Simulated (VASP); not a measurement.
# B3Pd (I4/mmm) in VASP: further runs

The runs below take B3Pd through single point, relaxation of cell and atoms, with PBE.

Program: VASP 6.6.1. These are calculated values, not measurements. Logs are shortened: lines on timing, memory, paths and dates and some standing lists are left out, and cuts for length are marked.

**1. The cell of the first run**

The structure is tetragonal, space group I4/mmm (No. 139). Conventional cell: a = 3.263 Å, b = 3.263 Å, c = 6.583 Å, α = 90.00°, β = 90.00°, γ = 90.00°. Within 3.0 Å of B (site symmetry -4m2) lie 8 B at 2.31 to 2.32 Å and 4 Pd at 2.32 Å. B (site symmetry 4/mmm) has 4 Pd at 2.31 Å and 8 B at 2.32 Å within 3.0 Å. Within 3.0 Å of Pd (site symmetry 4/mmm) lie 12 B at 2.31 to 2.32 Å.

The cell was generated, and may not be a known phase.

**2. Single point, PBE**

INCAR

```
SYSTEM = B3Pd
PREC     = Accurate       ! precision mode
ENCUT    = 500            ! plane-wave cutoff, eV
EDIFF    = 1E-6           ! SCF threshold, eV
ISMEAR   = 0              ! smearing method
SIGMA    = 0.2            ! smearing width, eV
LREAL    = .False.        ! projectors in reciprocal space
LASPH    = .True.         ! aspherical terms in the spheres
NELM     = 120            ! most SCF steps
ALGO     = Normal         ! electronic algorithm
ISIF     = 2              ! what is computed and relaxed
LWAVE    = .False.        ! write WAVECAR
LCHARG   = .False.        ! write CHGCAR
GGA      = PE             ! functional
NBANDS   = 18             ! bands
GGA_COMPAT= .False.
```

KPOINTS

```
Automatic mesh
0
Gamma
  9 9 9
  0 0 0
```

POSCAR

```
B3Pd
1.0
   -1.6315465622      1.6315465622      3.2916118846
    1.6315465622     -1.6315465622      3.2916118846
    1.6315465622      1.6315465622     -3.2916118846
B Pd
3 1
Direct
    0.7500000000      0.2500000000      0.5000000000
    0.2500000000      0.7500000000      0.5000000000
    0.5000000000      0.5000000000      0.0000000000
    0.0000000000      0.0000000000      0.0000000000
```

Potentials or basis: VASP PAW PBE potentials, release 64 (B, Pd).

Command:

```console
$ cat potpaw_PBE.64/B/POTCAR potpaw_PBE.64/Pd/POTCAR > POTCAR
$ mpirun -np 1 vasp_std > vasp.out
```

OUTCAR:

```text
SYSTEM = B3Pd
   PREC = Accurate
   ENCUT = 500
   EDIFF = 1E-6
   ISMEAR = 0
   LREAL = .False.
   LASPH = .True.
   NELM = 120
   ISIF = 2
   GGA = PE

 ion  position               nearest neighbor table
   1  0.750  0.250  0.500-   4 2.32   4 2.32   4 2.32   4 2.32
   2  0.250  0.750  0.500-   4 2.32   4 2.32   4 2.32   4 2.32
   3  0.500  0.500  0.000-   4 2.31   4 2.31   4 2.31   4 2.31
   4  0.000  0.000  0.000-   3 2.31   3 2.31   3 2.31   3 2.31   2 2.32   1 2.32   2 2.32   2 2.32
                             1 2.32   1 2.32   2 2.32   1 2.32

  LATTYP: Found a body centered tetragonal cell.
 ALAT       =     3.2630931244
 C/A-ratio  =     2.0174795871

  Lattice vectors:

 A1 = (  -1.6315465622,   1.6315465622,   3.2916118846)
 A2 = (   1.6315465622,  -1.6315465622,   3.2916118846)
 A3 = (   1.6315465622,   1.6315465622,  -3.2916118846)

Analysis of symmetry for initial positions (statically):
=====================================================================
 Subroutine PRICEL returns:
 Original cell was already a primitive cell.

 Routine SETGRP: Setting up the symmetry group for a
 body centered tetragonal supercell.

 Subroutine GETGRP returns: Found 16 space group operations
 (whereof 16 operations were pure point group operations)
 out of a pool of 16 trial point group operations.

The static configuration has the point symmetry D_4h.

Analysis of symmetry for dynamics (positions and initial velocities):
=====================================================================
 Subroutine PRICEL returns:
 Original cell was already a primitive cell.

 Routine SETGRP: Setting up the symmetry group for a
 body centered tetragonal supercell.

 Subroutine GETGRP returns: Found 16 space group operations
 (whereof 16 operations were pure point group operations)
 out of a pool of 16 trial point group operations.

The dynamic configuration has the point symmetry D_4h.

 Subroutine INISYM returns: Found 16 space group operations
 (whereof 16 operations are pure point group operations),
 and found     1 'primitive' translations

----------------------------------------------------------------------------------------

                                     Primitive cell

  volume of cell :      35.0483

  direct lattice vectors                    reciprocal lattice vectors
    -1.631546562  1.631546562  3.291611885     0.000000000  0.306457696  0.151901262
     1.631546562 -1.631546562  3.291611885     0.306457696  0.000000000  0.151901262
[... 85 lines left out ...]
   LSORBIT =      F    spin-orbit coupling
   LASPH  =      T    aspherical Exc in radial PAW
   ENCUT  =  500.0 eV  36.75 Ry    6.06 a.u.   7.33  7.33  7.33*2*pi/ulx,y,z
   NELM   =    120;   NELMIN=  2; NELMDL= -5     # of ELM steps
   EDIFF  = 0.1E-05   stopping-criterion for ELM
   LREAL  =      F    real-space projection
[... 7 lines left out ...]
   TEBEG  =    0.0;   TEEND  =   0.0 temperature during run
   PSTRESS=    0.0 pullay stress
   NELECT =      19.0000    total number of electrons
   NUPDOWN=      -1.0000    fix difference up-down
   EMIN   =  10.00;   EMAX   =-10.00  energy-range for DOS
   EFERMI =   0.00;   METHOD = LEGACY
   ISMEAR =     0;   SIGMA  =   0.20  broadening in eV -4-tet -1-fermi 0-gaus
   EFERMI_NEDOS =   21; number of points for ismear=-14 and -15
   IALGO  =     38    algorithm
   IMIX   =      4    mixing-type and parameters
     AMIX     =   0.40;   BMIX     =  1.00
     AMIX_MAG =   1.60;   BMIX_MAG =  1.00
  volume/ion in A,a.u.               =       8.76        59.13
  Fermi-wavevector in a.u.,A,eV,Ry     =   1.334863  2.522526 24.243683  1.781860
  Thomas-Fermi vector in A             =   2.463612
   LORBIT       =      0    0 simple, 1 ext, 2 COOP (PROOUT), +10 PAW based schemes
   GGA     = PE    functional components
   LHFCALC =     F    Hartree Fock is set to
   AEXX    =    0.0000 exact exchange contribution
   IVDW    =     0    specifies the selected vdW correction
   LEPSILON=     F    determine dielectric tensor
   LRPA    =     F    only Hartree local field effects (RPA)
 non-spin polarized calculation
 Gauss-broadening in eV      SIGMA  =   0.20
  energy-cutoff  :      500.00
  volume of cell :       35.05
 maximum number of plane-waves:       903
 NGX is ok and might be reduce to    30

 number of electron      19.0000001 magnetization

 Free energy of the ion-electron system (eV)
  ---------------------------------------------------
  ext. energy  EPLUGINS =         0.00000000
  ---------------------------------------------------
  free energy    TOTEN  =       -20.24359091 eV

  energy without entropy =      -20.20511794  energy(sigma->0) =      -20.22435442

 E-fermi :  10.4347     XC(G=0): -12.8271

 val. band max:       10.4199049466   @ k =  -0.2222   0.3333   0.1111
 cond. band min:      10.4394445719   @ k =   0.4444   0.4444   0.0000
 fundamental gap:      0.0195396254
 Fermi energy:        10.4347026425

 k-point     1 :       0.0000    0.0000    0.0000
  band No.  band energies     occupation
      1      -4.5931      2.00000
      2       3.1124      2.00000
      3       3.3872      2.00000
      4       3.4882      2.00000
      5       3.4882      2.00000
      6       5.5672      2.00000
[... 481 lines left out ...]
      5       3.9207      2.00000
      6       4.0459      2.00000
[... 10 lines left out ...]
     17      18.7994      0.00000
     18      19.1928      0.00000

 [... further k-points ...]

------------------------ aborting loop because EDIFF is reached ----------------------------------------

  FORCE on cell =-STRESS in cart. coord.  units (eV):
  Direction    XX          YY          ZZ          XY          YZ          ZX
  --------------------------------------------------------------------------------------
  -------------------------------------------------------------------------------------
  Total        0.0390663      0.0390663      0.0254036      0.0000000      0.0000000      0.0000000
  in kB        1.7858513      1.7858513      1.1612832      0.0000000      0.0000000      0.0000000
  external PRESSURE =       1.5776619 kB  Pullay stress =       0.0000000 kB

 VOLUME and BASIS-vectors are now :
 -----------------------------------------------------------------------------
  energy-cutoff  :      500.00
  volume of cell :       35.05
      direct lattice vectors                 reciprocal lattice vectors
    -1.631546562  1.631546562  3.291611885     0.000000000  0.306457696  0.151901262
     1.631546562 -1.631546562  3.291611885     0.306457696  0.000000000  0.151901262
     1.631546562  1.631546562 -3.291611885     0.306457696  0.306457696  0.000000000

 POSITION                                       TOTAL-FORCE (eV/Angst)
 -----------------------------------------------------------------------------------
      0.00000      1.63155      1.64581         0.000000      0.000000     -0.000000
      1.63155      0.00000      1.64581        -0.000000      0.000000      0.000000
      0.00000      0.00000      3.29161         0.000000     -0.000000     -0.000000
      0.00000      0.00000      0.00000         0.000000     -0.000000     -0.000000
 -----------------------------------------------------------------------------------
    total drift:                               -0.000000      0.000000      0.000000

  FREE ENERGIE OF THE ION-ELECTRON SYSTEM (eV)
  ---------------------------------------------------
  free  energy   TOTEN  =       -20.2435909055 eV

  energy  without entropy=      -20.2051179405  energy(sigma->0) =      -20.22435442
```

stdout:

```text
POSCAR found type information on POSCAR B Pd
 POSCAR found :  2 types and       4 ions
 scaLAPACK will be used
 LDA part: xc-table for (Slater+PW92), standard interpolation
 POSCAR, INCAR and KPOINTS ok, starting setup
 FFT: planning ... GRIDC
 FFT: planning ... GRID_SOFT
 FFT: planning ... GRID
 WAVECAR not read
 entering main loop
```

Run time: 85 s. Hardware: 1 thread of Intel Xeon 8259CL, shared host; peak memory 0.2 GiB.

Results:

```
Free energy            : -20.2436 eV
Pressure               : 0.2 GPa
Band gap on the k mesh : zero (an odd number of electrons rules out a gap without spin polarisation)
```

Levels at points of the mesh, in eV from the Fermi level:
```tsv
k point	band 5	band 6	band 7	band 8	band 9	band 10	band 11	band 12	band 13	band 14
(0.00, 0.00, 0.00)	-6.95	-4.87	-4.85	-0.57	-0.57	-0.29	1.13	1.13	2.11	3.31
```

Caveat: an odd number of electrons without spin polarisation forces a metal; a magnetic or distorted state may lie lower.

**3. Relaxation of cell and atoms, PBE**

INCAR

```
PREC     = Accurate       # precision mode
ENCUT    = 500            # plane-wave cutoff, eV
EDIFF    = 1E-7           # SCF threshold, eV
ISMEAR   = 0              # smearing method
SIGMA    = 0.2            # smearing width, eV
LREAL    = F              # projectors in reciprocal space
LASPH    = T              # aspherical terms in the spheres
NELM     = 120            # most SCF steps
ALGO     = Normal         # electronic algorithm
ISIF     = 3              # what is computed and relaxed
LWAVE    = F              # write WAVECAR
LCHARG   = F              # write CHGCAR
GGA      = PE             # functional
IBRION   = 2              # ionic algorithm
NSW      = 36             # ionic steps
EDIFFG   = -0.08          # ionic threshold
GGA_COMPAT= F            
NELMIN   = 4
```

KPOINTS

```
Automatic mesh
0
Gamma
  4 4 4
```

POSCAR

```
B3Pd
1.0
   -2.7496229200      2.7496229200      2.8737463000
    2.7496229200     -2.7496229200      2.8737463000
    2.7496229200      2.7496229200     -2.8737463000
B Pd
6 2
Direct
    0.2205560500      0.2205560500      0.4411121000
    0.7794439500      0.7794439500      0.5588879000
    0.2205560500      0.7794439500      0.0000000000
    0.7794439500      0.2205560500      0.0000000000
    0.7500000000      0.2500000000      0.5000000000
    0.2500000000      0.7500000000      0.5000000000
    0.5000000000      0.5000000000      0.0000000000
    0.0000000000      0.0000000000      0.0000000000
```

Potentials or basis: VASP PAW PBE potentials, release 64 (B, Pd).

Command:

```console
$ cat potpaw_PBE.64/B/POTCAR potpaw_PBE.64/Pd/POTCAR > POTCAR
$ mpirun -np 1 vasp_std > vasp.out
```

Run time: 6.1 min. Hardware: 1 thread of Intel Xeon 8481C, shared host; peak memory 0.23 GiB.

It converged, with:

| Quantity | Value |
| --- | --- |
| Free energy | -37.3782 eV |
| Relaxed volume | 10.48 Å³/atom |
| Relaxed cell | a = 4.836 Å, b = 4.836 Å, c = 4.836 Å, α = 103.52°, β = 103.52°, γ = 122.18° |
| Space group after relaxing (to 0.1 Å) | P4/mmm (No. 123) |
| Energy gained by relaxing | 749.4 meV/atom |
| Ionic steps | 13 |
| Pressure after relaxing | -0.8 GPa |
| Largest force after relaxing | 0.025 eV/Å |
| Band gap on the k mesh | zero (bands 19 and 20 overlap by 2.25 eV) |

Forces in eV/Å, atoms in the order of the input:
```
B   -0.018 -0.018  0.000
B    0.018  0.018  0.000
B    0.018 -0.018  0.000
B   -0.018  0.018  0.000
B    0.000  0.000  0.000
B    0.000  0.000  0.000
Pd   0.000  0.000  0.000
Pd   0.000  0.000  0.000
```

Stress tensor (GPa, compression positive):
```
-1.11  0.00  0.00
 0.00 -1.11  0.00
 0.00  0.00 -0.25
```

The path:
| step | energy change (eV) | largest force (eV/Å) | pressure (GPa) | volume (Å³) |
| --- | --- | --- | --- | --- |
| 1 | 0.0000 | 10.1515 | 31.33 | 86.91 |
| 2 | -1.4923 | 3.0332 | -12.96 | 115.30 |
| 3 | -4.9631 | 0.4501 | -9.06 | 98.65 |
| 4 | -5.0210 | 0.1269 | -7.83 | 97.75 |
| 5 | -5.0470 | 0.3613 | -5.93 | 96.53 |
| 6 | -5.0472 | 0.2775 | -6.26 | 96.72 |
| 7 | -5.2581 | 0.1727 | -1.50 | 91.47 |
| 8 | -5.3087 | 0.5179 | 2.30 | 88.16 |
| 9 | -5.4717 | 0.4644 | 2.35 | 86.48 |
| 10 | -5.8851 | 0.3227 | 6.15 | 81.14 |
| 11 | -5.8582 | 0.2873 | 10.03 | 78.94 |
| 12 | -5.8939 | 0.3095 | 7.36 | 80.36 |
| 13 | -5.9955 | 0.0253 | -0.82 | 83.81 |

Final structure:
```
B Pd
1.0
    -2.99352    2.99352    2.33818
     2.99352   -2.99352    2.33818
     2.99352    2.99352   -2.33818
B Pd
6 2
Cartesian
  1.4977 1.4977 0.0000
  1.4958 1.4958 2.3382
  1.4958 -1.4958 2.3382
  -1.4958 1.4958 2.3382
  0.0000 2.9935 1.1691
  2.9935 0.0000 1.1691
  0.0000 0.0000 2.3382
  2.9935 -2.9935 2.3382
```

Levels at points of the mesh, in eV from the Fermi level:
| k point | band 15 | band 16 | band 17 | band 18 | band 19 | band 20 | band 21 | band 22 | band 23 | band 24 |
| --- | --- | --- | --- | --- | --- | --- | --- | --- | --- | --- |
| (0.00, 0.00, 0.00) | -2.81 | -1.94 | -1.46 | -1.46 | -1.39 | -1.39 | -0.15 | 0.25 | 0.25 | 4.30 |
| (0.50, 0.00, 0.00) | -2.79 | -2.78 | -0.98 | -0.98 | 0.52 | 0.52 | 1.44 | 1.44 | 2.10 | 2.10 |
| (0.50, 0.50, 0.00) | -1.96 | -1.59 | -1.45 | -1.32 | 0.34 | 1.23 | 1.50 | 1.68 | 1.80 | 2.04 |
| (0.50, 0.50, 0.50) | -1.58 | -1.58 | -1.20 | 0.19 | 0.19 | 2.12 | 2.12 | 2.13 | 3.32 | 3.53 |

Caveat: the k points lie up to 0.43 Å⁻¹ apart in the final cell, too coarse for converged energies and pressures of a metal.

The gap in the log of VASP goes by the Fermi energy; the results here count the filled bands.